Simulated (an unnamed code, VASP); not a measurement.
**One calculation of MgO, two programs**

```
CELL_PARAMETERS angstrom
2.91167 0.00000 0.00000
-1.45583 2.52158 0.00000
0.00000 0.00000 2.65565
ATOMIC_POSITIONS crystal
Mg 0.00000 0.00000 0.00000
O 0.33333 0.66667 0.50000
```

Alike in both runs: task single point; functional r2SCAN; k mesh 12 × 12 × 8; no spin polarisation.

```csv
,VASP,unnamed code
version,VASP 6.6.1,unnamed code
potentials or method,"VASP PAW PBE potentials, release 64 (Mg_sv, O), cutoff 920 eV","plane waves, PAW"
occupations,"gaussian, width 0.01 eV",fixed
valence electrons in the cell,16,16
```

```csv
,VASP,unnamed code,unnamed code less VASP
pressure (GPa),-1.0,-1.4,-0.42
"traceless stress, the component that is largest in VASP (GPa)",0.26,0.09,-0.168
```

VASP's potentials were made for PBE, not for r2SCAN.
